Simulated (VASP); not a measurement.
# WS2 (v_f.a) in VASP: single point with PBEsol+D4

Aim: the single point of WS2 (v_f.a) with PBEsol+D4.

Program: VASP 6.6.1. These are calculated values, not measurements. Logs are shortened: lines on timing, memory, paths and dates and some standing lists are left out, and cuts for length are marked.

### Step 1. The cell of the first run

The cell holds a slab with vacuum, 3 atoms: a = 3.158 Å, b = 3.158 Å, c = 24.540 Å, α = 90.00°, β = 90.00°, γ = 120.00°.

### Step 2. Single point, PBEsol+D4

Contents of INCAR:

```
  PREC = Accurate
  ENCUT = 400
  EDIFF = 1E-6
  ISMEAR = 0
  SIGMA = 0.04
  LREAL = False
  LASPH = True
  NELM = 120
  ALGO = Normal
  ISIF = 2
  LWAVE = False
  LCHARG = False
  LDIPOL = True
  IDIPOL = 3
  DIPOL = 0.5 0.5 0.375
  GGA = PS
  IVDW = 13
  NBANDS = 20
  GGA_COMPAT = False
  NELMDL = -8
```

Contents of KPOINTS:

```
regular mesh
0
Gamma
  12 12 1
```

Contents of POSCAR:

```
WS2
1.0
    3.1580815252      0.0000000000      0.0000000000
   -1.5790407626      2.7349788280      0.0000000000
    0.0000000000      0.0000000000     24.5400000000
S W
2 1
Direct
    0.6666666667      0.3333333333      0.3113646003
    0.6666666667      0.3333333333      0.4385407159
    0.3333333333      0.6666666667      0.3749276336
```

Potentials or basis: VASP PAW PBE potentials, release 64 (S, W_sv).

On the command line:

```
$ cat potpaw_PBE.64/S/POTCAR potpaw_PBE.64/W_sv/POTCAR > POTCAR
$ mpirun -np 1 vasp_std > vasp.out
```

OUTCAR:

```text
PREC = Accurate
   ENCUT = 400
   EDIFF = 1E-6
   ISMEAR = 0
   LREAL = False
   LASPH = True
   NELM = 120
   ISIF = 2
   GGA = PS
   IVDW = 13
   NELMDL = -8

 ion  position               nearest neighbor table
   1  0.667  0.333  0.311-   3 2.40   3 2.40   3 2.40
   2  0.667  0.333  0.439-   3 2.40   3 2.40   3 2.40
   3  0.333  0.667  0.375-   1 2.40   1 2.40   1 2.40   2 2.40   2 2.40   2 2.40

  LATTYP: Found a hexagonal cell.
 ALAT       =     3.1580815252
 C/A-ratio  =     7.7705403753

  Lattice vectors:

 A1 = (   3.1580815252,   0.0000000000,   0.0000000000)
 A2 = (  -1.5790407626,   2.7349788280,   0.0000000000)
 A3 = (   0.0000000000,   0.0000000000,  24.5400000000)

Analysis of symmetry for initial positions (statically):
=====================================================================
 Subroutine PRICEL returns:
 Original cell was already a primitive cell.

 Routine SETGRP: Setting up the symmetry group for a
 hexagonal supercell.

 Subroutine GETGRP returns: Found  6 space group operations
 (whereof  6 operations were pure point group operations)
 out of a pool of 24 trial point group operations.

The static configuration has the point symmetry C_3v.

Analysis of symmetry for dynamics (positions and initial velocities):
=====================================================================
 Subroutine PRICEL returns:
 Original cell was already a primitive cell.

 Routine SETGRP: Setting up the symmetry group for a
 hexagonal supercell.

 Subroutine GETGRP returns: Found  6 space group operations
 (whereof  6 operations were pure point group operations)
 out of a pool of 24 trial point group operations.

The dynamic configuration has the point symmetry C_3v.

 Subroutine INISYM returns: Found  6 space group operations
 (whereof  6 operations are pure point group operations),
 and found     1 'primitive' translations

----------------------------------------------------------------------------------------

                                     Primitive cell

  volume of cell :     211.9590

  direct lattice vectors                    reciprocal lattice vectors
     3.158081525  0.000000000  0.000000000     0.316647937  0.182816772  0.000000000
    -1.579040763  2.734978828  0.000000000     0.000000000  0.365633543  0.000000000
     0.000000000  0.000000000 24.540000000     0.000000000  0.000000000  0.040749796

  length of vectors
     3.158081525  3.158081525 24.540000000     0.365633543  0.365633543  0.040749796

  position of ions in fractional coordinates (direct lattice)
     0.666666667  0.333333333  0.311364600
[... 82 lines left out ...]
   POTIM  = 0.5000    time-step for ionic-motion
   TEBEG  =    0.0;   TEEND  =   0.0 temperature during run
   PSTRESS=    0.0 pullay stress
   NELECT =      26.0000    total number of electrons
   NUPDOWN=      -1.0000    fix difference up-down
   EMIN   =  10.00;   EMAX   =-10.00  energy-range for DOS
   EFERMI =   0.00;   METHOD = LEGACY
   ISMEAR =     0;   SIGMA  =   0.04  broadening in eV -4-tet -1-fermi 0-gaus
   EFERMI_NEDOS =   21; number of points for ismear=-14 and -15
   IALGO  =     38    algorithm
   IMIX   =      4    mixing-type and parameters
     AMIX     =   0.40;   BMIX     =  1.00
     AMIX_MAG =   1.60;   BMIX_MAG =  1.00
  volume/ion in A,a.u.               =      70.65       476.79
  Fermi-wavevector in a.u.,A,eV,Ry     =   0.813421  1.537143  9.002343  0.661654
  Thomas-Fermi vector in A             =   1.923143
   LORBIT       =      0    0 simple, 1 ext, 2 COOP (PROOUT), +10 PAW based schemes
   GGA     = PS    functional components
   LHFCALC =     F    Hartree Fock is set to
   AEXX    =    0.0000 exact exchange contribution
   IVDW    =    13    specifies the selected vdW correction
   LEPSILON=     F    determine dielectric tensor
   LRPA    =     F    only Hartree local field effects (RPA)
 non-spin polarized calculation
 Gauss-broadening in eV      SIGMA  =   0.04
  energy-cutoff  :      400.00
  volume of cell :      211.96
 maximum number of plane-waves:      3871
 NGX is ok and might be reduce to    24
   NGX = 11   NGY = 11   NGZ = 81

 dipolmoment           0.000000      0.000000      0.000032 electrons x Angstroem

 number of electron      25.9999997 magnetization

 dipolmoment           0.000000      0.000000     -0.000035 electrons x Angstroem

 Free energy of the ion-electron system (eV)
  ---------------------------------------------------
  ext. energy  EPLUGINS =         0.00000000
  ---------------------------------------------------
  free energy    TOTEN  =       -25.24627019 eV

  energy without entropy =      -25.24627019  energy(sigma->0) =      -25.24627019

 E-fermi :  -2.4182     XC(G=0):  -3.1853

 val. band max:       -2.5973176835   @ k =   0.3333   0.3333   0.0000
 cond. band min:      -0.7185242465   @ k =   0.3333   0.3333   0.0000
 fundamental gap:      1.8787934371
 Fermi energy:        -2.4181974995

 k-point     1 :       0.0000    0.0000    0.0000
  band No.  band energies     occupation
      1     -76.5108      2.00000
      2     -40.7795      2.00000
      3     -40.6000      2.00000
      4     -40.6000      2.00000
      5     -17.4552      2.00000
      6     -15.7484      2.00000
[... 426 lines left out ...]
     19       4.5620      0.00000
     20       6.7783      0.00000

------------------------ aborting loop because EDIFF is reached ----------------------------------------

 vacuum level on the upper side and lower side of the slab       (xc-potential included)        -0.006        -0.006

  DFT-D4 for vdW energy calculation

  Edisp (eV):   -0.51687

  FORCE on cell =-STRESS in cart. coord.  units (eV):
  Direction    XX          YY          ZZ          XY          YZ          ZX
  --------------------------------------------------------------------------------------
  -------------------------------------------------------------------------------------
  Total      -0.82808    -0.82808     0.03309    -0.00000     0.00000    -0.00000
  in kB      -6.25934    -6.25934     0.25015    -0.00000     0.00000    -0.00000
  external pressure =       -4.09 kB  Pullay stress =        0.00 kB

 VOLUME and BASIS-vectors are now :
 -----------------------------------------------------------------------------
  energy-cutoff  :      400.00
  volume of cell :      211.96
      direct lattice vectors                 reciprocal lattice vectors
     3.158081525  0.000000000  0.000000000     0.316647937  0.182816772  0.000000000
    -1.579040763  2.734978828  0.000000000     0.000000000  0.365633543  0.000000000
     0.000000000  0.000000000 24.540000000     0.000000000  0.000000000  0.040749796

 POSITION                                       TOTAL-FORCE (eV/Angst)
 -----------------------------------------------------------------------------------
      1.57904      0.91166      7.64089         0.000000      0.000000     -0.026552
      1.57904      0.91166     10.76179         0.000000     -0.000000      0.006000
     -0.00000      1.82332      9.20072        -0.000000      0.000000      0.020552
 -----------------------------------------------------------------------------------
    total drift:                               -0.000000      0.000000      0.000016

  FREE ENERGIE OF THE ION-ELECTRON SYSTEM (eV)
  ---------------------------------------------------
  free  energy   TOTEN  =       -25.7631438489 eV

  energy  without entropy=      -25.7631438489  energy(sigma->0) =      -25.76314385

 vacuum level on the upper side and lower side of the slab         3.121         3.122
```

OSZICAR:

```text
N       E                     dE             d eps       ncg     rms          rms(c)
DAV:   1     0.162329783436E+03    0.16233E+03   -0.12084E+04   920   0.832E+02
DAV:   2    -0.130748759659E+02   -0.17540E+03   -0.17238E+03  1068   0.221E+02
DAV:   3    -0.263492834091E+02   -0.13274E+02   -0.13215E+02  1020   0.612E+01
[... 17 lines left out ...]
DAV:  21    -0.252462494243E+02   -0.27159E-04   -0.15202E-06   840   0.521E-03    0.697E-03
DAV:  22    -0.252462592948E+02   -0.98706E-05   -0.23367E-07   740   0.211E-03    0.291E-03
DAV:  23    -0.252462683107E+02   -0.90158E-05   -0.38832E-07   732   0.207E-03    0.301E-03
DAV:  24    -0.252462696744E+02   -0.13638E-05   -0.47714E-08   660   0.106E-03    0.225E-03
DAV:  25    -0.252462701924E+02   -0.51797E-06   -0.15629E-08   528   0.583E-04
   1 F= -.25763144E+02 E0= -.25763144E+02  d E =-.612987E-12
```

It took 2 min on 1 thread of Intel Xeon 6975P-C, shared host; peak memory 0.3 GiB.

What came out:

| Property | Result |
| --- | --- |
| Free energy | -25.7631 eV |
| Largest force | 0.027 eV/Å |
| Band gap on the k mesh | 1.88 eV, direct |
| Dispersion energy per atom | -0.172 eV |

Forces in eV/Å, atoms in the order of the input:
```
S    0.000  0.000 -0.027
S    0.000  0.000  0.006
W    0.000  0.000  0.021
```

Levels at points of the mesh, in eV from the valence-band top:
```
           k point  band 10  band 11  band 12  band 13  band 14  band 15  band 16  band 17
(0.00, 0.00, 0.00)    -2.14    -1.61    -1.61    -0.07     2.97     2.97     3.16     3.16
(0.50, 0.00, 0.00)    -3.45    -2.14    -1.22    -0.95     2.95     3.40     4.09     4.86
```

Caveat: the PAW data sets were made with another functional, which shifts forces and pressure a little; spin-orbit coupling is left out, which moves the levels of the heavy elements.
